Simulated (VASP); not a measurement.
# SnO (P4/nmm) in VASP: a series of runs

SnO is run at these levels: r2SCAN; tasks: single point.

Everything below comes from runs of VASP 6.6.1. Logs are shortened: lines on timing, memory, paths and dates and some standing lists are left out, and cuts for length are marked.

**1. The cell of the first run**

Symmetry: P4/nmm, No. 129, tetragonal system. Conventional cell: a = 3.815 Å, b = 3.815 Å, c = 5.062 Å, α = 90.00°, β = 90.00°, γ = 90.00°. Sn (site symmetry 4mm) has 4 O at 2.23 Å within 2.9 Å. O (site symmetry -4m2) has 4 Sn at 2.23 Å and 4 O at 2.70 Å within 2.9 Å.

**2. Single point, r2SCAN (18.42 Å³/atom)**

Input file POSCAR:

```
SnO
1.0
    3.8151767054      0.0000000000      0.0000000000
    0.0000000000      3.8151767054      0.0000000000
    0.0000000000      0.0000000000      5.0615795521
Sn O
2 2
Direct
    0.5000000000      0.0000000000      0.2269651528
    0.0000000000      0.5000000000      0.7730348472
    0.0000000000      0.0000000000      0.0000000000
    0.5000000000      0.5000000000      0.0000000000
```

Input file INCAR.step1:

```
SYSTEM = SnO
PREC = Accurate
ENCUT = 520
ISMEAR = 0
SIGMA = 0.01
LREAL = .FALSE.
LASPH = .TRUE.
NELM = 100
NBANDS = 28
GGA = PE
ALGO = Normal
EDIFF = 1E-4
LWAVE = .TRUE.
LCHARG = .FALSE.
```

Input file INCAR.step2:

```
SYSTEM = SnO
PREC = Accurate
ENCUT = 520
EDIFF = 1E-6
ISMEAR = 0
SIGMA = 0.01
LREAL = .FALSE.
LASPH = .TRUE.
NELM = 100
ALGO = Normal
ISIF = 2
LWAVE = .FALSE.
LCHARG = .FALSE.
METAGGA = R2SCAN
LMIXTAU = .TRUE.
NBANDS = 28
ISTART = 1
```

Input file KPOINTS:

```
Automatic mesh
0
G
  10 10 8
  0 0 0
```

Potentials or basis: VASP PAW PBE potentials, release 64 (Sn_d, O).

On the command line:

```
$ cat potpaw_PBE.64/Sn_d/POTCAR potpaw_PBE.64/O/POTCAR > POTCAR
$ cp INCAR.step1 INCAR
$ mpirun -np 1 vasp_std > vasp.out
$ cp INCAR.step2 INCAR
$ mpirun -np 1 vasp_std > vasp.out
```

OUTCAR:

```text
SYSTEM = SnO
   PREC = Accurate
   ENCUT = 520
   EDIFF = 1E-6
   ISMEAR = 0
   LREAL = .FALSE.
   LASPH = .TRUE.
   NELM = 100
   ISIF = 2
   METAGGA = R2SCAN
   ISTART = 1

 ion  position               nearest neighbor table
   1  0.500  0.000  0.227-   3 2.23   4 2.23   4 2.23   3 2.23   2 3.54   2 3.54   2 3.54   2 3.54

   2  0.000  0.500  0.773-   3 2.23   4 2.23   3 2.23   4 2.23   1 3.54   1 3.54   1 3.54   1 3.54

   3  0.000  0.000  0.000-   1 2.23   2 2.23   2 2.23   1 2.23
   4  0.500  0.500  0.000-   1 2.23   2 2.23   1 2.23   2 2.23

  LATTYP: Found a simple tetragonal cell.
 ALAT       =     3.8151767054
 C/A-ratio  =     1.3266959680

  Lattice vectors:

 A1 = (   3.8151767054,   0.0000000000,   0.0000000000)
 A2 = (   0.0000000000,   3.8151767054,   0.0000000000)
 A3 = (   0.0000000000,   0.0000000000,   5.0615795521)

Analysis of symmetry for initial positions (statically):
=====================================================================
 Subroutine PRICEL returns:
 Original cell was already a primitive cell.

 Routine SETGRP: Setting up the symmetry group for a
 simple tetragonal supercell.

 Subroutine GETGRP returns: Found 16 space group operations
 (whereof  8 operations were pure point group operations)
 out of a pool of 16 trial point group operations.

The static configuration has the point symmetry D_2d.
 The point group associated with its full space group is D_4h.

Analysis of symmetry for dynamics (positions and initial velocities):
=====================================================================
 Subroutine PRICEL returns:
 Original cell was already a primitive cell.

 Routine SETGRP: Setting up the symmetry group for a
 simple tetragonal supercell.

 Subroutine GETGRP returns: Found 16 space group operations
 (whereof  8 operations were pure point group operations)
 out of a pool of 16 trial point group operations.

The dynamic configuration has the point symmetry D_2d.
 The point group associated with its full space group is D_4h.

 Subroutine INISYM returns: Found 16 space group operations
 (whereof  8 operations are pure point group operations),
 and found     1 'primitive' translations

----------------------------------------------------------------------------------------

                                     Primitive cell

  volume of cell :      73.6742

  direct lattice vectors                    reciprocal lattice vectors
     3.815176705  0.000000000  0.000000000     0.262111057  0.000000000  0.000000000
     0.000000000  3.815176705  0.000000000     0.000000000  0.262111057  0.000000000
     0.000000000  0.000000000  5.061579552     0.000000000  0.000000000  0.197566785

  length of vectors
     3.815176705  3.815176705  5.061579552     0.262111057  0.262111057  0.197566785

  position of ions in fractional coordinates (direct lattice)
     0.500000000  0.000000000  0.226965153
     0.000000000  0.500000000  0.773034847
     0.000000000  0.000000000  0.000000000
     0.500000000  0.500000000  0.000000000

  ion indices of the primitive-cell ions
   primitive index   ion index
                 1           1
                 2           2
                 3           3
                 4           4

----------------------------------------------------------------------------------------

 KPOINTS: Automatic mesh

Automatic generation of k-mesh.
 Grid dimensions read from file:
 generate k-points for:   10   10    8

 Generating k-lattice:

  Cartesian coordinates                     Fractional coordinates (reciprocal lattice)
     0.026211106  0.000000000  0.000000000     0.100000000  0.000000000  0.000000000
     0.000000000  0.026211106  0.000000000     0.000000000  0.100000000  0.000000000
     0.000000000  0.000000000  0.024695848     0.000000000  0.000000000  0.125000000

  Length of vectors
     0.026211106  0.026211106  0.024695848

  Shift w.r.t. Gamma in fractional coordinates (k-lattice)
     0.000000000  0.000000000  0.000000000

 Subroutine IBZKPT returns following result:
 ===========================================

 Found    105 irreducible k-points:

 Following reciprocal coordinates:
            Coordinates               Weight
  0.000000  0.000000  0.000000      1.000000
  0.100000  0.000000  0.000000      4.000000
  0.200000  0.000000  0.000000      4.000000
  0.300000  0.000000  0.000000      4.000000
  0.400000  0.000000  0.000000      4.000000
  0.500000  0.000000  0.000000      2.000000
[... 16 lines left out ...]
  0.100000  0.000000  0.125000      8.000000
  0.200000  0.000000  0.125000      8.000000
 [... further k-points ...]
   k-points           NKPTS =    105   k-points in BZ     NKDIM =    105   number of bands    NBANDS=     28
   number of dos      NEDOS =    301   number of ions     NIONS =      4
   total plane-waves  NPLWV =  31360
   dimension x,y,z NGX =    28 NGY =   28 NGZ =   40
   dimension x,y,z NGXF=    56 NGYF=   56 NGZF=   80
   ions per type =               2   2
   NGX,Y,Z   is equivalent  to a cutoff of  12.20, 12.20, 13.14 a.u.
   NGXF,Y,Z  is equivalent  to a cutoff of  24.40, 24.40, 26.28 a.u.
 SYSTEM =  SnO
   PREC   = accura    normal or accurate (medium, high low for compatibility)
   ISTART =      1    job   : 0-new  1-cont  2-samecut
   ICHARG =      0    charge: 1-file 2-atom 10-const
   ISPIN  =      1    spin polarized calculation?
   LNONCOLLINEAR =      F non collinear calculations
   LSORBIT =      F    spin-orbit coupling
   LASPH  =      T    aspherical Exc in radial PAW
   ENCUT  =  520.0 eV  38.22 Ry    6.18 a.u.   7.09  7.09  9.41*2*pi/ulx,y,z
   NELM   =    100;   NELMIN=  2; NELMDL=  0     # of ELM steps
   EDIFF  = 0.1E-05   stopping-criterion for ELM
   LREAL  =      F    real-space projection
   EDIFFG = 0.1E-04   stopping-criterion for IOM
   NSW    =      0    number of steps for IOM
   IBRION =     -1    ionic relax: 0-MD 1-quasi-New 2-CG
   NFREE  =      0    steps in history (QN), initial steepest desc. (CG)
   ISIF   =      2    stress and relaxation
   ISYM   =      2    0-nonsym 1-usesym 2-fastsym
   POTIM  = 0.5000    time-step for ionic-motion
   TEBEG  =    0.0;   TEEND  =   0.0 temperature during run
   PSTRESS=    0.0 pullay stress
   NELECT =      40.0000    total number of electrons
   NUPDOWN=      -1.0000    fix difference up-down
   EMIN   =  10.00;   EMAX   =-10.00  energy-range for DOS
   EFERMI =   0.00;   METHOD = LEGACY
   ISMEAR =     0;   SIGMA  =   0.01  broadening in eV -4-tet -1-fermi 0-gaus
   EFERMI_NEDOS =   21; number of points for ismear=-14 and -15
   IALGO  =     38    algorithm
   IMIX   =      4    mixing-type and parameters
     AMIX     =   0.40;   BMIX     =  1.00
     AMIX_MAG =   1.60;   BMIX_MAG =  1.00
  volume/ion in A,a.u.               =      18.42       124.29
  Fermi-wavevector in a.u.,A,eV,Ry     =   1.335538  2.523802 24.268205  1.783663
  Thomas-Fermi vector in A             =   2.464235
   LORBIT       =      0    0 simple, 1 ext, 2 COOP (PROOUT), +10 PAW based schemes
   METAGGA = R2SCAN    functional components
   LHFCALC =     F    Hartree Fock is set to
   AEXX    =    0.0000 exact exchange contribution
   IVDW    =     0    specifies the selected vdW correction
   LEPSILON=     F    determine dielectric tensor
   LRPA    =     F    only Hartree local field effects (RPA)
 non-spin polarized calculation
 Gauss-broadening in eV      SIGMA  =   0.01
  energy-cutoff  :      520.00
  volume of cell :       73.67
 maximum number of plane-waves:      2006
   NGX = 15   NGY = 15   NGZ = 19

 number of electron      39.9999993 magnetization

 Free energy of the ion-electron system (eV)
  ---------------------------------------------------
  ext. energy  EPLUGINS =         0.00000000
  ---------------------------------------------------
  free energy    TOTEN  =       -66.90123703 eV

  energy without entropy =      -66.90123703  energy(sigma->0) =      -66.90123703

 E-fermi :   6.6005     XC(G=0): -10.6129

 val. band max:        6.5229455496   @ k =   0.0000   0.0000   0.0000
 cond. band min:       7.1131054776   @ k =   0.5000   0.5000   0.0000
 fundamental gap:      0.5901599281
 Fermi energy:         6.6005010377

 k-point     1 :       0.0000    0.0000    0.0000
  band No.  band energies     occupation
      1     -16.3127      2.00000
      2     -15.7658      2.00000
      3     -15.7435      2.00000
      4     -15.7435      2.00000
      5     -15.7016      2.00000
      6     -15.6758      2.00000
[... 20 lines left out ...]
     27      13.8152      0.00000
     28      14.5147      0.00000

 k-point     2 :       0.1000    0.0000    0.0000
  band No.  band energies     occupation
      1     -16.3072      2.00000
      2     -15.7688      2.00000
      3     -15.7420      2.00000
      4     -15.7419      2.00000
      5     -15.7285      2.00000
      6     -15.7031      2.00000
[... 20 lines left out ...]
     27      14.0462      0.00000
     28      15.2989      0.00000

 k-point     3 :       0.2000    0.0000    0.0000
  band No.  band energies     occupation
      1     -16.2915      2.00000
      2     -15.8731      2.00000
      3     -15.7375      2.00000
      4     -15.7375      2.00000
      5     -15.7372      2.00000
      6     -15.7072      2.00000
[... 20 lines left out ...]
     27      14.2792      0.00000
     28      16.8878      0.00000

 k-point     4 :       0.3000    0.0000    0.0000
  band No.  band energies     occupation
      1     -16.2662      2.00000
      2     -15.9970      2.00000
      3     -15.7317      2.00000
      4     -15.7294      2.00000
      5     -15.7231      2.00000
      6     -15.7125      2.00000
[... 578 lines left out ...]
     27      13.7013      0.00000
     28      14.6285      0.00000

 k-point    23 :       0.1000    0.0000    0.1250
  band No.  band energies     occupation
      1     -16.3060      2.00000
      2     -15.7710      2.00000
      3     -15.7411      2.00000
      4     -15.7398      2.00000
      5     -15.7286      2.00000
      6     -15.7019      2.00000
[... 20 lines left out ...]
     27      13.9922      0.00000
     28      15.3525      0.00000

 k-point    24 :       0.2000    0.0000    0.1250
  band No.  band energies     occupation
      1     -16.2908      2.00000
      2     -15.8763      2.00000
      3     -15.7386      2.00000
      4     -15.7373      2.00000
      5     -15.7342      2.00000
      6     -15.7061      2.00000
[... 20 lines left out ...]
     27      14.3456      0.00000
     28      16.8595      0.00000

 [... further k-points ...]

------------------------ aborting loop because EDIFF is reached ----------------------------------------

  FORCE on cell =-STRESS in cart. coord.  units (eV):
  Direction    XX          YY          ZZ          XY          YZ          ZX
  --------------------------------------------------------------------------------------
  -------------------------------------------------------------------------------------
  Total       -0.0269407     -0.0269407     -0.0325186      0.0000000      0.0000000      0.0000000
  in kB       -0.5858743     -0.5858743     -0.7071747      0.0000000      0.0000000      0.0000000
  external PRESSURE =      -0.6263078 kB  Pullay stress =       0.0000000 kB

 VOLUME and BASIS-vectors are now :
 -----------------------------------------------------------------------------
  energy-cutoff  :      520.00
  volume of cell :       73.67
      direct lattice vectors                 reciprocal lattice vectors
     3.815176705  0.000000000  0.000000000     0.262111057  0.000000000  0.000000000
     0.000000000  3.815176705  0.000000000     0.000000000  0.262111057  0.000000000
     0.000000000  0.000000000  5.061579552     0.000000000  0.000000000  0.197566785

 POSITION                                       TOTAL-FORCE (eV/Angst)
 -----------------------------------------------------------------------------------
      1.90759      0.00000      1.14880        -0.000000      0.000000      0.136385
      0.00000      1.90759      3.91278         0.000000      0.000000     -0.136385
      0.00000      0.00000      0.00000        -0.000000      0.000000      0.000000
      1.90759      1.90759      0.00000         0.000000     -0.000000      0.000000
 -----------------------------------------------------------------------------------
    total drift:                                0.000000      0.000000      0.000000

  FREE ENERGIE OF THE ION-ELECTRON SYSTEM (eV)
  ---------------------------------------------------
  free  energy   TOTEN  =       -66.9012370268 eV

  energy  without entropy=      -66.9012370268  energy(sigma->0) =      -66.90123703
```

It took 4.6 min on 1 thread of Intel Xeon 6975P-C (Granite Rapids), shared host; peak memory 0.3 GiB.

Results:

```yaml
Free_energy: -66.9012 eV
Pressure: -0.1 GPa
Largest_force: 0.136 eV/Å
Band_gap_on_the_k_mesh: 0.59 eV (least direct gap 2.28 eV)
```

Forces on the atoms (eV/Å):
```
Sn   0.000  0.000  0.136
Sn   0.000  0.000 -0.136
O    0.000  0.000  0.000
O    0.000  0.000  0.000
```

Caveat: semilocal functionals underestimate gaps, and a narrow one can read as zero; the PAW data sets were made with another functional, which shifts forces and pressure a little; spin-orbit coupling is left out, which moves the levels of the heavy elements. A k mesh can miss the band edges.

**3. Single point, r2SCAN (18.96 Å³/atom)**

This run uses another cell than the first one, of 18.96 Å³/atom.

Input file POSCAR:

```
SnO
1.0
    3.8166103228      0.0000000000      0.0000000000
    0.0000000000      3.8166103228      0.0000000000
    0.0000000000      0.0000000000      5.2050916613
Sn O
2 2
Direct
    0.5000000000      0.0000000000      0.2211643963
    0.0000000000      0.5000000000      0.7788356037
    0.0000000000      0.0000000000      0.0000000000
    0.5000000000      0.5000000000      0.0000000000
```

Input file INCAR.step1:

```
ALGO = Normal
EDIFF = 1E-4
ENCUT = 520
GGA = PE
ISMEAR = 0
LASPH = True
LCHARG = False
LREAL = False
LWAVE = True
NBANDS = 28
NELM = 100
PREC = Accurate
SIGMA = 0.01
```

Input file INCAR.step2:

```
ALGO = Normal
EDIFF = 1E-6
ENCUT = 520
ISIF = 2
ISMEAR = 0
ISTART = 1
LASPH = True
LCHARG = True
LELF = True
LMIXTAU = True
LREAL = False
LVHAR = True
LWAVE = False
METAGGA = R2SCAN
NBANDS = 28
NELM = 100
PREC = Accurate
SIGMA = 0.01
```

Input file KPOINTS:

```
k-points
0
Gamma
  10 10 8
```

Potentials or basis: VASP PAW PBE potentials, release 64 (Sn_d, O).

On the command line:

```
$ cat potpaw_PBE.64/Sn_d/POTCAR potpaw_PBE.64/O/POTCAR > POTCAR
$ cp INCAR.step1 INCAR
$ mpirun -np 1 vasp_std > vasp.out
$ cp INCAR.step2 INCAR
$ mpirun -np 1 vasp_std > vasp.out
```

It took 4.7 min on 1 thread of Intel Xeon 6975P-C (Granite Rapids), shared host; peak memory 0.3 GiB.

Results (log left out):

```yaml
Free_energy: -66.8917 eV
Pressure: -0.4 GPa
Largest_force: 0.144 eV/Å
Band_gap_on_the_k_mesh: 0.82 eV (least direct gap 2.25 eV)
```

Forces on the atoms (eV/Å):
```
Sn   0.000  0.000  0.144
Sn   0.000  0.000 -0.144
O    0.000  0.000  0.000
O    0.000  0.000  0.000
```

Levels at points of the mesh, in eV from the valence-band top:
```csv
k point,band 16,band 17,band 18,band 19,band 20,band 21,band 22,band 23,band 24,band 25
"(0.00, 0.00, 0.00)",-6.34,-3.69,-3.39,-3.39,0.00,2.25,3.96,5.44,5.44,5.75
"(0.50, 0.00, 0.00)",-5.25,-5.05,-5.05,-2.54,-2.54,3.18,3.18,5.99,5.99,6.45
"(0.50, 0.50, 0.00)",-5.40,-2.72,-2.72,-1.92,-1.92,0.82,0.82,4.79,4.79,6.95
"(0.00, 0.00, 0.50)",-3.73,-3.53,-3.40,-3.40,-2.33,2.08,3.75,3.75,4.08,7.91
"(0.50, 0.00, 0.50)",-5.54,-5.04,-5.04,-1.80,-1.80,2.55,2.55,6.11,6.11,6.74
"(0.50, 0.50, 0.50)",-5.64,-2.72,-2.72,-2.43,-2.43,2.88,2.88,3.86,3.86,5.91
```

Caveat: the PAW data sets were made with another functional, which shifts forces and pressure a little; spin-orbit coupling is left out, which moves the levels of the heavy elements.
